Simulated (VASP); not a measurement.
# Cr (Im-3m) in VASP: notebook

Cr is run at these levels: PBE; tasks: single point.

Program: VASP 6.6.1. These are calculated values, not measurements. Logs are shortened: lines on timing, memory, paths and dates and some standing lists are left out, and cuts for length are marked.

## Step 1: The cell of the first run

It takes space group Im-3m (No. 229, cubic). The conventional cell has a = 2.848 Å, b = 2.848 Å, c = 2.848 Å, α = 90.00°, β = 90.00°, γ = 90.00°. Cr (site symmetry m-3m) has 14 Cr at 2.47 to 2.85 Å within 3.3 Å.

## Step 2: Single point, PBE

Input file INCAR:

```
SYSTEM = Cr
  ALGO = Fast
  EDIFF = 1E-6
  ENCUT = 520
  GGA = PE
  ISIF = 2
  ISMEAR = 0
  LASPH = .True.
  LCHARG = .False.
  LREAL = .False.
  LWAVE = .False.
  NBANDS = 12
  NELM = 100
  PREC = Accurate
  SIGMA = 0.05
```

Input file KPOINTS:

```
k-points
0
Gamma
  22 22 22
  0 0 0
```

Input file POSCAR:

```
Cr
1.0
   -1.4241107220      1.4241107220      1.4241107220
    1.4241107220     -1.4241107220      1.4241107220
    1.4241107220      1.4241107220     -1.4241107220
Cr
1
Direct
    0.0000000000      0.0000000000      0.0000000000
```

Potentials or basis: VASP PAW PBE potentials, release 64 (Cr_pv).

On the command line:

```bash
cat potpaw_PBE.64/Cr_pv/POTCAR > POTCAR
mpirun -np 1 vasp_std > vasp.out
```

OUTCAR:

```text
SYSTEM = Cr
   EDIFF = 1E-6
   ENCUT = 520
   GGA = PE
   ISIF = 2
   ISMEAR = 0
   LASPH = .True.
   LREAL = .False.
   NELM = 100
   PREC = Accurate

 ion  position               nearest neighbor table
   1  0.000  0.000  0.000-

  LATTYP: Found a body centered cubic cell.
 ALAT       =     2.8482214440

  Lattice vectors:

 A1 = (  -1.4241107220,   1.4241107220,   1.4241107220)
 A2 = (   1.4241107220,  -1.4241107220,   1.4241107220)
 A3 = (   1.4241107220,   1.4241107220,  -1.4241107220)

Analysis of symmetry for initial positions (statically):
=====================================================================
 Subroutine PRICEL returns:
 Original cell was already a primitive cell.

 Routine SETGRP: Setting up the symmetry group for a
 body centered cubic supercell.

 Subroutine GETGRP returns: Found 48 space group operations
 (whereof 48 operations were pure point group operations)
 out of a pool of 48 trial point group operations.

The static configuration has the point symmetry O_h .

Analysis of symmetry for dynamics (positions and initial velocities):
=====================================================================
 Subroutine PRICEL returns:
 Original cell was already a primitive cell.

 Routine SETGRP: Setting up the symmetry group for a
 body centered cubic supercell.

 Subroutine GETGRP returns: Found 48 space group operations
 (whereof 48 operations were pure point group operations)
 out of a pool of 48 trial point group operations.

The dynamic configuration has the point symmetry O_h .

 Subroutine INISYM returns: Found 48 space group operations
 (whereof 48 operations are pure point group operations),
 and found     1 'primitive' translations

----------------------------------------------------------------------------------------

                                     Primitive cell

  volume of cell :      11.5529

  direct lattice vectors                    reciprocal lattice vectors
    -1.424110722  1.424110722  1.424110722     0.000000000  0.351096296  0.351096296
     1.424110722 -1.424110722  1.424110722     0.351096296  0.000000000  0.351096296
     1.424110722  1.424110722 -1.424110722     0.351096296  0.351096296  0.000000000

  length of vectors
     2.466632126  2.466632126  2.466632126     0.496525144  0.496525144  0.496525144

[... 84 lines left out ...]
   ISIF   =      2    stress and relaxation
   ISYM   =      2    0-nonsym 1-usesym 2-fastsym
   POTIM  = 0.5000    time-step for ionic-motion
   TEBEG  =    0.0;   TEEND  =   0.0 temperature during run
   PSTRESS=    0.0 pullay stress
   NELECT =      12.0000    total number of electrons
   NUPDOWN=      -1.0000    fix difference up-down
   EMIN   =  10.00;   EMAX   =-10.00  energy-range for DOS
   EFERMI =   0.00;   METHOD = LEGACY
   ISMEAR =     0;   SIGMA  =   0.05  broadening in eV -4-tet -1-fermi 0-gaus
   EFERMI_NEDOS =   21; number of points for ismear=-14 and -15
   IALGO  =     68    algorithm
   IMIX   =      4    mixing-type and parameters
     AMIX     =   0.40;   BMIX     =  1.00
     AMIX_MAG =   1.60;   BMIX_MAG =  1.00
  volume/ion in A,a.u.               =      11.55        77.96
  Fermi-wavevector in a.u.,A,eV,Ry     =   1.657950  3.133072 37.399681  2.748799
  Thomas-Fermi vector in A             =   2.745615
   LORBIT       =      0    0 simple, 1 ext, 2 COOP (PROOUT), +10 PAW based schemes
   GGA     = PE    functional components
   LHFCALC =     F    Hartree Fock is set to
   AEXX    =    0.0000 exact exchange contribution
   IVDW    =     0    specifies the selected vdW correction
   LEPSILON=     F    determine dielectric tensor
   LRPA    =     F    only Hartree local field effects (RPA)
 non-spin polarized calculation
 RMM-DIIS sequential band-by-band and
 Gauss-broadening in eV      SIGMA  =   0.05
  energy-cutoff  :      520.00
  volume of cell :       11.55
 maximum number of plane-waves:       325
   NGX =  9   NGY =  9   NGZ =  9

 number of electron      11.9999994 magnetization

 Free energy of the ion-electron system (eV)
  ---------------------------------------------------
  ext. energy  EPLUGINS =         0.00000000
  ---------------------------------------------------
  free energy    TOTEN  =        -9.51458891 eV

  energy without entropy =       -9.51325522  energy(sigma->0) =       -9.51392207

 E-fermi :  10.9725     XC(G=0): -13.6733

 val. band max:       10.9665897280   @ k =  -0.1818   0.1818   0.0455
 cond. band min:      10.9768431389   @ k =  -0.4091   0.4545   0.2727
 fundamental gap:      0.0102534110
 Fermi energy:        10.9724726304

 k-point     1 :       0.0000    0.0000    0.0000
  band No.  band energies     occupation
      1     -31.7620      2.00000
      2     -31.7620      2.00000
      3     -31.7620      2.00000
      4       3.1135      2.00000
      5      10.0553      2.00000
      6      10.0553      2.00000
      7      10.0553      2.00000
      8      12.1082      0.00000
      9      12.1082      0.00000
     10      18.0694      0.00000
     11      33.2712      0.00000
     12      33.2712      0.00000
[... 331 lines left out ...]
 k-point    24 :       0.1364    0.0909   -0.0000
  band No.  band energies     occupation
      1     -32.0784      2.00000
      2     -31.8437      2.00000
      3     -31.7863      2.00000
      4       4.6997      2.00000
      5       9.5625      2.00000
      6       9.6924      2.00000
      7      11.2233      0.00000
      8      11.6602      0.00000
      9      12.2382      0.00000
     10      18.0691      0.00000
     11      30.0601      0.00000
     12      31.4055      0.00000

 [... further k-points ...]

------------------------ aborting loop because EDIFF is reached ----------------------------------------

  FORCE on cell =-STRESS in cart. coord.  units (eV):
  Direction    XX          YY          ZZ          XY          YZ          ZX
  --------------------------------------------------------------------------------------
  -------------------------------------------------------------------------------------
  Total       -0.0141879     -0.0141879     -0.0141879     -0.0000000     -0.0000000      0.0000000
  in kB       -1.9675991     -1.9675991     -1.9675991     -0.0000000     -0.0000000      0.0000000
  external PRESSURE =      -1.9675991 kB  Pullay stress =       0.0000000 kB

 VOLUME and BASIS-vectors are now :
 -----------------------------------------------------------------------------
  energy-cutoff  :      520.00
  volume of cell :       11.55
      direct lattice vectors                 reciprocal lattice vectors
    -1.424110722  1.424110722  1.424110722     0.000000000  0.351096296  0.351096296
     1.424110722 -1.424110722  1.424110722     0.351096296  0.000000000  0.351096296
     1.424110722  1.424110722 -1.424110722     0.351096296  0.351096296  0.000000000

 POSITION                                       TOTAL-FORCE (eV/Angst)
 -----------------------------------------------------------------------------------
      0.00000      0.00000      0.00000         0.000000     -0.000000      0.000000
 -----------------------------------------------------------------------------------
    total drift:                                0.000000     -0.000000      0.000000

  FREE ENERGIE OF THE ION-ELECTRON SYSTEM (eV)
  ---------------------------------------------------
  free  energy   TOTEN  =        -9.5145889141 eV

  energy  without entropy=       -9.5132552166  energy(sigma->0) =       -9.51392207
```

OSZICAR:

```text
N       E                     dE             d eps       ncg     rms          rms(c)
DAV:   1     0.802444803682E+02    0.80244E+02   -0.70813E+03  7936   0.120E+03
DAV:   2    -0.995063959756E+01   -0.90195E+02   -0.86894E+02  8044   0.297E+02
DAV:   3    -0.111830901353E+02   -0.12325E+01   -0.12261E+01  8744   0.413E+01
DAV:   4    -0.111896016642E+02   -0.65115E-02   -0.65113E-02  8392   0.301E+00
DAV:   5    -0.111896800505E+02   -0.78386E-04   -0.78386E-04  8544   0.304E-01    0.129E+01
RMM:   6    -0.953934359813E+01    0.16503E+01   -0.40955E+00  8409   0.240E+01    0.197E+00
RMM:   7    -0.952448578483E+01    0.14858E-01   -0.67025E-02  8769   0.316E+00    0.108E+00
RMM:   8    -0.951525169924E+01    0.92341E-02   -0.93841E-03  9036   0.107E+00    0.252E-01
RMM:   9    -0.951457810025E+01    0.67360E-03   -0.23639E-03  8984   0.628E-01    0.430E-02
RMM:  10    -0.951459423191E+01   -0.16132E-04   -0.15779E-04  9296   0.190E-01    0.139E-02
RMM:  11    -0.951458900474E+01    0.52272E-05   -0.27320E-05  9393   0.721E-02    0.418E-03
RMM:  12    -0.951458891412E+01    0.90622E-07   -0.22818E-06  6830   0.206E-02
   1 F= -.95145889E+01 E0= -.95139221E+01  d E =-.133370E-02
```

stdout:

```text
POSCAR found type information on POSCAR Cr
 POSCAR found :  1 types and       1 ions
 scaLAPACK will be used
 LDA part: xc-table for (Slater+PW92), standard interpolation
 POSCAR, INCAR and KPOINTS ok, starting setup
 FFT: planning ... GRIDC
 FFT: planning ... GRID_SOFT
 FFT: planning ... GRID
 WAVECAR not read
 entering main loop
```

It took 18 s on 1 thread of AMD EPYC 9R45 (Zen 5), shared host; peak memory 0.12 GiB.

What came out:

- Free energy: -9.5146 eV
- Pressure: -0.2 GPa
- Band gap on the k mesh: zero (bands 6 and 7 overlap by 3.35 eV)

Levels at points of the mesh, in eV from the Fermi level:
| k point | band 3 | band 4 | band 5 | band 6 | band 7 | band 8 | band 9 | band 10 |
| --- | --- | --- | --- | --- | --- | --- | --- | --- |
| (0.00, 0.00, 0.00) | -42.73 | -7.86 | -0.92 | -0.92 | -0.92 | 1.14 | 1.14 | 7.10 |
| (0.50, 0.00, 0.00) | -42.74 | -4.43 | -2.46 | 1.11 | 1.13 | 1.47 | 2.83 | 7.09 |
| (0.50, 0.50, 0.50) | -43.36 | -4.31 | -4.31 | 2.43 | 2.43 | 2.43 | 7.09 | 10.60 |

Caveat: the run has no spin polarisation. Spin polarisation is off, so any magnetic state and its effect on volume and gap are missing.

## Step 3: Single point, PBE, collinear spin, ferromagnetic start

This run uses another cell than the first one: it holds 2 atoms, not 1.

Input file INCAR:

```
ALGO = Fast ; EDIFF = 1E-7
ENCUT = 520 ; GGA = PE
ISIF = 2 ; ISMEAR = 0
ISPIN = 2 ; LASPH = T
LCHARG = F ; LMAXMIX = 4
LORBIT = 11 ; LREAL = F
LWAVE = F ; MAGMOM = 2 2
NBANDS = 23 ; NELM = 150
PREC = Accurate ; SIGMA = 0.05
```

Input file KPOINTS:

```
k-points
0
Gamma
  12 12 12
```

Input file POSCAR:

```
Cr
1.0
    2.8482214440      0.0000000000      0.0000000000
    0.0000000000      2.8482214440      0.0000000000
    0.0000000000      0.0000000000      2.8482214440
Cr
2
Direct
    0.0000000000      0.0000000000      0.0000000000
    0.5000000000      0.5000000000      0.5000000000
```

Potentials or basis: VASP PAW PBE potentials, release 64 (Cr_pv).

On the command line:

```bash
cat potpaw_PBE.64/Cr_pv/POTCAR > POTCAR
mpirun -np 1 vasp_std > vasp.out
```

Run time: 51 s. Hardware: 1 thread of AMD EPYC 9R45 (Zen 5), shared host; peak memory 0.16 GiB.

The run converged. Its results:

| Property | Result |
| --- | --- |
| Free energy | -19.0339 eV |
| Pressure | -0.7 GPa |
| Band gap on the k mesh | zero (filled and empty bands overlap) |
| Net moment | 0.00 μB per cell |
| Valence electrons inside the program's atomic spheres | Cr 11.06 |

Levels at points of the mesh, in eV from the Fermi level:
Spin up:
| k point | band 10 | band 11 | band 12 | band 13 | band 14 | band 15 |
| --- | --- | --- | --- | --- | --- | --- |
| (0.00, 0.00, 0.00) | -0.97 | -0.97 | -0.97 | 1.08 | 1.08 | 2.38 |
| (0.50, 0.00, 0.00) | -1.87 | -0.47 | -0.47 | -0.47 | -0.47 | 0.62 |
| (0.50, 0.50, 0.00) | -2.52 | 1.05 | 1.05 | 1.08 | 1.08 | 1.42 |
| (0.50, 0.50, 0.50) | -2.39 | -2.39 | -2.39 | 1.48 | 1.48 | 1.48 |
Spin down:
| k point | band 9 | band 10 | band 11 | band 12 | band 13 | band 14 | band 15 | band 16 |
| --- | --- | --- | --- | --- | --- | --- | --- | --- |
| (0.00, 0.00, 0.00) | -4.37 | -0.97 | -0.97 | -0.97 | 1.08 | 1.08 | 2.38 | 2.38 |
| (0.50, 0.00, 0.00) | -1.87 | -1.87 | -0.47 | -0.47 | -0.47 | -0.47 | 0.62 | 0.62 |
| (0.50, 0.50, 0.00) | -2.52 | -2.52 | 1.05 | 1.05 | 1.08 | 1.08 | 1.42 | 1.42 |
| (0.50, 0.50, 0.50) | -2.39 | -2.39 | -2.39 | -2.39 | 1.48 | 1.48 | 1.48 | 1.48 |

Caveat: an empty level that is flat over the whole mesh can mark a ghost state of the potentials, or a narrow d or f band; the moments typed at the start vanished in this run.

## Step 4: Single point, PBE, collinear spin, antiferromagnetic start

This run uses another cell than the first one: it holds 2 atoms, not 1.

Input file INCAR:

```
SYSTEM = Cr
PREC     = Accurate       ! precision mode
ENCUT    = 520            ! plane-wave cutoff, eV
EDIFF    = 1E-6           ! SCF threshold, eV
ISMEAR   = 0              ! smearing method
SIGMA    = 0.05           ! smearing width, eV
LREAL    = .FALSE.        ! projectors in reciprocal space
LASPH    = .TRUE.         ! aspherical terms in the spheres
NELM     = 150            ! most SCF steps
ALGO     = Fast           ! electronic algorithm
ISIF     = 2              ! what is computed and relaxed
LWAVE    = .FALSE.        ! write WAVECAR
LCHARG   = .TRUE.         ! write CHGCAR
ISPIN    = 2              ! spin polarisation
MAGMOM   = 2 -2           ! initial moments
LORBIT   = 11             ! projections on sites
LMAXMIX  = 4              ! l up to which the mixer works
GGA      = PE             ! functional
LELF     = .TRUE.         ! ELF
LVHAR    = .TRUE.       
NBANDS   = 23             ! bands
```

Input file KPOINTS:

```
Automatic mesh
0
G
  12 12 12
  0 0 0
```

POSCAR is that of step 3.

On the command line:

```bash
cat potpaw_PBE.64/Cr_pv/POTCAR > POTCAR
mpirun -np 1 vasp_std > vasp.out
```

Run time: 46 s. Hardware: 1 thread of AMD EPYC 9R45 (Zen 5), shared host; peak memory 0.16 GiB.

Results (log left out):

- Free energy: -19.0577 eV
- Pressure: 3.5 GPa
- Band gap on the k mesh: zero (filled and empty bands overlap)
- Net moment: 0.00 μB per cell
- Site moments: Cr +0.99, -0.99 μB
- Valence electrons inside the program's atomic spheres: Cr 11.06

Levels at points of the mesh, in eV from the Fermi level:
Spin up:
```
           k point  band 8  band 9  band 10  band 11  band 12  band 13  band 14  band 15  band 16  band 17
(0.00, 0.00, 0.00)   -4.28   -4.28    -0.91    -0.91    -0.91     1.24     1.24     2.61     2.61     2.61
(0.50, 0.00, 0.00)   -3.82   -2.08    -1.41    -0.79    -0.79     0.12     0.12     0.25     1.28     2.28
(0.50, 0.50, 0.00)   -4.34   -2.43    -2.43     1.13     1.13     1.13     1.16     1.34     1.96     2.97
(0.50, 0.50, 0.50)   -2.59   -2.59    -1.97    -1.97    -1.97     1.22     1.22     2.03     2.03     6.55
```
Spin down:
| k point | band 10 | band 11 | band 12 | band 13 | band 14 | band 15 |
| --- | --- | --- | --- | --- | --- | --- |
| (0.00, 0.00, 0.00) | -0.91 | -0.91 | -0.91 | 1.24 | 1.24 | 2.61 |
| (0.50, 0.00, 0.00) | -1.41 | -0.79 | -0.79 | 0.12 | 0.12 | 0.25 |
| (0.50, 0.50, 0.00) | -2.43 | 1.13 | 1.13 | 1.13 | 1.16 | 1.34 |
| (0.50, 0.50, 0.50) | -1.97 | -1.97 | -1.97 | 1.22 | 1.22 | 2.03 |

Caveat: the cell stands under pressure; the antiferromagnetic order is the one typed at the start, and another may lie lower.

## Step 5: Single point, PBE, collinear spin (11.28 Å³/atom)

This run uses another cell than the first one, of 11.28 Å³/atom.

Input file INCAR:

```
PREC = Accurate ; ENCUT = 520
EDIFF = 1E-7 ; ISMEAR = 0
SIGMA = 0.05 ; LREAL = False
LASPH = True ; NELM = 150
ALGO = Normal ; ISIF = 2
LWAVE = False ; LCHARG = False
ISPIN = 2 ; MAGMOM = 0.05
LORBIT = 11 ; LMAXMIX = 4
GGA = PE ; NBANDS = 16
```

Input file KPOINTS:

```
regular mesh
0
Gamma
  22 22 22
```

Input file POSCAR:

```
Cr
1.0
   -1.4128509749      1.4128509749      1.4128509749
    1.4128509749     -1.4128509749      1.4128509749
    1.4128509749      1.4128509749     -1.4128509749
Cr
1
Direct
    0.0000000000      0.0000000000      0.0000000000
```

On the command line:

```bash
cat potpaw_PBE.64/Cr_pv/POTCAR > POTCAR
mpirun -np 1 vasp_std > vasp.out
```

It took 50 s on 1 thread of AMD EPYC 9R45 (Zen 5), shared host; peak memory 0.16 GiB.

The run converged. Its results:

```yaml
Free_energy: -9.5099 eV
Pressure: 5.9 GPa
Band_gap_on_the_k_mesh: zero (filled and empty bands overlap)
Net_moment: 0.00 μB per cell
Valence_electrons_inside_the_program's_atomic_spheres: Cr 11.11
```

Levels at points of the mesh, in eV from the Fermi level:
Spin up:
| k point | band 2 | band 3 | band 4 | band 5 | band 6 | band 7 | band 8 | band 9 | band 10 | band 11 |
| --- | --- | --- | --- | --- | --- | --- | --- | --- | --- | --- |
| (0.00, 0.00, 0.00) | -42.70 | -42.70 | -7.95 | -0.95 | -0.95 | -0.95 | 1.17 | 1.17 | 7.11 | 22.48 |
| (0.50, 0.00, 0.00) | -43.01 | -42.71 | -4.56 | -2.55 | 1.17 | 1.17 | 1.52 | 2.92 | 7.10 | 10.20 |
| (0.50, 0.50, 0.50) | -43.38 | -43.38 | -4.47 | -4.47 | 2.52 | 2.52 | 2.52 | 7.11 | 10.82 | 10.82 |
Spin down:
| k point | band 3 | band 4 | band 5 | band 6 | band 7 | band 8 | band 9 | band 10 |
| --- | --- | --- | --- | --- | --- | --- | --- | --- |
| (0.00, 0.00, 0.00) | -42.70 | -7.95 | -0.95 | -0.95 | -0.95 | 1.17 | 1.17 | 7.11 |
| (0.50, 0.00, 0.00) | -42.71 | -4.56 | -2.55 | 1.17 | 1.17 | 1.52 | 2.92 | 7.10 |
| (0.50, 0.50, 0.50) | -43.38 | -4.47 | -4.47 | 2.52 | 2.52 | 2.52 | 7.11 | 10.82 |

Caveat: the cell stands under pressure.

## Step 6: Overview

```csv
spin,cell,k mesh,gap on the mesh (eV),pressure (GPa),moment (μB)
off,"a = 2.467 Å, angles 109.5°, 1 atom, atomic positions A",22 × 22 × 22,none,-0.2,-
"collinear, antiferromagnetic start","a = 2.848 Å, 2 atoms, atomic positions B",12 × 12 × 12,none,3.5,0.00
collinear,"a = 2.447 Å, angles 109.5°, 1 atom, atomic positions A",22 × 22 × 22,none,5.9,0.00
```

Alike in all rows: task single point; level PBE; potentials or basis VASP PAW PBE potentials, release 64 (Cr_pv); cutoff (eV) 520; smearing gaussian 0.05 eV.

Caveats: the cell stands under pressure (at least some runs); the antiferromagnetic order is the one typed at the start, and another may lie lower (at least some runs).

Total energies depend on the potentials used, so only differences within one code and one set of settings carry meaning.

The gap in the log of VASP goes by the Fermi energy; the results here count the filled bands.